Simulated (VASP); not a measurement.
# PaAgGe (P-6m2) in VASP: a series of runs, part 2 of 2

VASP 6.6.1. Earlier steps stand in the parts before.

### 3 Single point, PBEsol, collinear spin

This run uses another cell than the first one, of 24.67 Å³/atom.

File INCAR:

```
SYSTEM = PaAgGe
PREC     = Accurate       ! precision mode
ENCUT    = 520            ! plane-wave cutoff, eV
EDIFF    = 1E-6           ! SCF threshold, eV
ISMEAR   = 0              ! smearing method
SIGMA    = 0.05           ! smearing width, eV
LREAL    = .FALSE.        ! projectors in reciprocal space
LASPH    = .TRUE.         ! aspherical terms in the spheres
NELM     = 150            ! most SCF steps
ALGO     = Normal         ! electronic algorithm
ISIF     = 2              ! what is computed and relaxed
LWAVE    = .FALSE.        ! write WAVECAR
LCHARG   = .FALSE.        ! write CHGCAR
ISPIN    = 2              ! spin polarisation
MAGMOM   = 2 0 0          ! initial moments
LORBIT   = 11             ! projections on sites
LMAXMIX  = 6              ! l up to which the mixer works
GGA      = PS             ! functional
NBANDS   = 30             ! bands
```

File KPOINTS:

```
regular mesh
0
G
  6 6 4
  0 0 0
```

File POSCAR:

```
PaAgGe
1.0
    4.2972077845      0.0000000000      0.0000000000
   -2.1486038923      3.7214911068      0.0000000000
    0.0000000000      0.0000000000      4.6279080088
Pa Ag Ge
1 1 1
Direct
    0.0000000000      0.0000000000      0.0000000000
    0.6666666667      0.3333333333      0.5000000000
    0.3333333333      0.6666666667      0.5000000000
```

Potentials or basis: VASP PAW PBE potentials, release 64 (Pa, Ag, Ge_d).

The run is started by

```sh
$ cat potpaw_PBE.64/Pa/POTCAR potpaw_PBE.64/Ag/POTCAR potpaw_PBE.64/Ge_d/POTCAR > POTCAR
$ mpirun -np 1 vasp_std > vasp.out
```

OUTCAR:

```text
SYSTEM = PaAgGe
   PREC = Accurate
   ENCUT = 520
   EDIFF = 1E-6
   ISMEAR = 0
   LREAL = .FALSE.
   LASPH = .TRUE.
   NELM = 150
   ISIF = 2
   ISPIN = 2
   LORBIT = 11
   GGA = PS

 ion  position               nearest neighbor table
   1  0.000  0.000  0.000-   2 3.39   2 3.39   2 3.39   2 3.39   2 3.39   2 3.39
   2  0.667  0.333  0.500-   3 2.48   3 2.48   3 2.48   1 3.39   1 3.39   1 3.39   1 3.39   1 3.39
                             1 3.39
   3  0.333  0.667  0.500-   2 2.48   2 2.48   2 2.48

  LATTYP: Found a hexagonal cell.
 ALAT       =     4.2972077845
 C/A-ratio  =     1.0769570011

  Lattice vectors:

 A1 = (   4.2972077845,   0.0000000000,   0.0000000000)
 A2 = (  -2.1486038923,   3.7214911068,   0.0000000000)
 A3 = (   0.0000000000,   0.0000000000,   4.6279080088)

Analysis of symmetry for initial positions (statically):
=====================================================================
 Subroutine PRICEL returns:
 Original cell was already a primitive cell.

 Routine SETGRP: Setting up the symmetry group for a
 hexagonal supercell.

 Subroutine GETGRP returns: Found 12 space group operations
 (whereof 12 operations were pure point group operations)
 out of a pool of 24 trial point group operations.

The static configuration has the point symmetry D_3h.

Analysis of symmetry for dynamics (positions and initial velocities):
=====================================================================
 Subroutine PRICEL returns:
 Original cell was already a primitive cell.

 Routine SETGRP: Setting up the symmetry group for a
 hexagonal supercell.

 Subroutine GETGRP returns: Found 12 space group operations
 (whereof 12 operations were pure point group operations)
 out of a pool of 24 trial point group operations.

The dynamic configuration has the point symmetry D_3h.

Analysis of structural, dynamic, and magnetic symmetry:
[... 153 lines left out ...]
  ---------------------------------------------------
  free energy    TOTEN  =       -18.03191912 eV

  energy without entropy =      -18.02334464  energy(sigma->0) =      -18.02763188

 E-fermi :   7.5345     XC(G=0): -11.0088

 val. band max:        7.5322655737   @ k =   0.0000   0.0000   0.5000
 cond. band min:       7.5384297194   @ k =   0.3333   0.3333   0.0000
 fundamental gap:      0.0061641457
 Fermi energy:         7.5344918545

 spin component 1

 k-point     1 :       0.0000    0.0000    0.0000
  band No.  band energies     occupation
      1     -35.4026      1.00000
      2     -16.4764      1.00000
      3     -16.4764      1.00000
      4     -16.4484      1.00000
      5     -16.4461      1.00000
      6     -16.4461      1.00000
[... 682 lines left out ...]
     29      11.1121      0.00000
     30      12.8577      0.00000
 Fermi energy:         7.5344918545

 spin component 2

 k-point     1 :       0.0000    0.0000    0.0000
  band No.  band energies     occupation
      1     -35.0853      1.00000
      2     -16.4803      1.00000
      3     -16.4803      1.00000
      4     -16.4521      1.00000
      5     -16.4506      1.00000
      6     -16.4506      1.00000
[... 682 lines left out ...]
     29      11.3065      0.00000
     30      12.9824      0.00000

------------------------ aborting loop because EDIFF is reached ----------------------------------------

  FORCE on cell =-STRESS in cart. coord.  units (eV):
  Direction    XX          YY          ZZ          XY          YZ          ZX
  --------------------------------------------------------------------------------------
  -------------------------------------------------------------------------------------
  Total       -3.7986301     -3.7986301     -8.6386650      0.0000000     -0.0000000      0.0000000
  in kB      -82.2336429    -82.2336429   -187.0118638      0.0000000     -0.0000000      0.0000000
  external PRESSURE =    -117.1597165 kB  Pullay stress =       0.0000000 kB

 VOLUME and BASIS-vectors are now :
 -----------------------------------------------------------------------------
  energy-cutoff  :      520.00
  volume of cell :       74.01
      direct lattice vectors                 reciprocal lattice vectors
     4.297207785  0.000000000  0.000000000     0.232709250  0.134354748  0.000000000
    -2.148603892  3.721491107  0.000000000     0.000000000  0.268709496  0.000000000
     0.000000000  0.000000000  4.627908009     0.000000000  0.000000000  0.216080354

 POSITION                                       TOTAL-FORCE (eV/Angst)
 -----------------------------------------------------------------------------------
      0.00000      0.00000      0.00000         0.000000     -0.000000      0.000000
      2.14860      1.24050      2.31395        -0.000000      0.000000      0.000000
     -0.00000      2.48099      2.31395         0.000000     -0.000000      0.000000
 -----------------------------------------------------------------------------------
    total drift:                                0.000004     -0.000003     -0.000000

  FREE ENERGIE OF THE ION-ELECTRON SYSTEM (eV)
  ---------------------------------------------------
  free  energy   TOTEN  =       -18.0319191155 eV

  energy  without entropy=      -18.0233446436  energy(sigma->0) =      -18.02763188

 total charge

# of ion       s       p       d       f       tot
--------------------------------------------------
    1        2.128   5.846   0.968   1.232  10.176
    2        0.505   0.499   9.029   0.000  10.033
    3        1.113   1.211  10.027   0.000  12.351
--------------------------------------------------
tot          3.746   7.557  20.024   1.232  32.560

 magnetization (x)

# of ion       s       p       d       f       tot
--------------------------------------------------
    1        0.007   0.007   0.038   0.510   0.562
    2       -0.002   0.002  -0.002   0.000  -0.002
    3       -0.003  -0.020   0.002   0.000  -0.020
--------------------------------------------------
tot          0.002  -0.011   0.038   0.510   0.539
```

OSZICAR:

```text
N       E                     dE             d eps       ncg     rms          rms(c)
DAV:   1     0.365395823700E+03    0.36540E+03   -0.16889E+04  2902   0.231E+03
DAV:   2     0.379969170244E+02   -0.32740E+03   -0.30665E+03  2648   0.555E+02
DAV:   3    -0.153204283816E+02   -0.53317E+02   -0.51659E+02  2862   0.146E+02
[... 11 lines left out ...]
DAV:  15    -0.180319096080E+02    0.36778E-05   -0.33067E-05  3620   0.274E-02    0.291E-02
DAV:  16    -0.180319134355E+02   -0.38275E-05   -0.12591E-05  3806   0.170E-02    0.202E-02
DAV:  17    -0.180319166618E+02   -0.32263E-05   -0.12837E-05  3824   0.164E-02    0.146E-02
DAV:  18    -0.180319183691E+02   -0.17073E-05   -0.11544E-05  3570   0.144E-02    0.652E-03
DAV:  19    -0.180319191155E+02   -0.74639E-06   -0.24980E-06  2618   0.692E-03
   1 F= -.18031919E+02 E0= -.18027632E+02  d E =-.857447E-02  mag=     0.6171
```

stdout:

```text
POSCAR found type information on POSCAR PaAgGe
 POSCAR found :  3 types and       3 ions
 scaLAPACK will be used
 -----------------------------------------------------------------------------
|                                                                             |
|                                                                             |
|     You enforced a specific xc type in the INCAR file but a different       |
|     I HOPE YOU KNOW WHAT YOU ARE DOING!                                     |
|                                                                             |
 -----------------------------------------------------------------------------

 LDA part: xc-table for (Slater+PW92), standard interpolation
 POSCAR, INCAR and KPOINTS ok, starting setup
 FFT: planning ... GRIDC
 FFT: planning ... GRID_SOFT
 FFT: planning ... GRID
 WAVECAR not read
 entering main loop
```

Run time: 65 s. Hardware: 1 thread of Intel Xeon Platinum 8488C (Sapphire Rapids), shared host; peak memory 0.27 GiB.

What came out:

* Free energy: -18.0319 eV
* Pressure: -11.7 GPa
* Net moment: 0.62 μB per cell
* Site moments: Pa +0.56; Ag -0.00; Ge -0.02 μB
* Valence electrons inside the program's atomic spheres: Pa 10.18; Ag 10.03; Ge 12.35

Caveat: the stress differs along the axes, from -19 to -8 GPa; a moment this small can come from the mesh or the smearing; the PAW data sets were made with another functional, which shifts forces and pressure a little; spin-orbit coupling is left out, which moves the levels of the heavy elements.
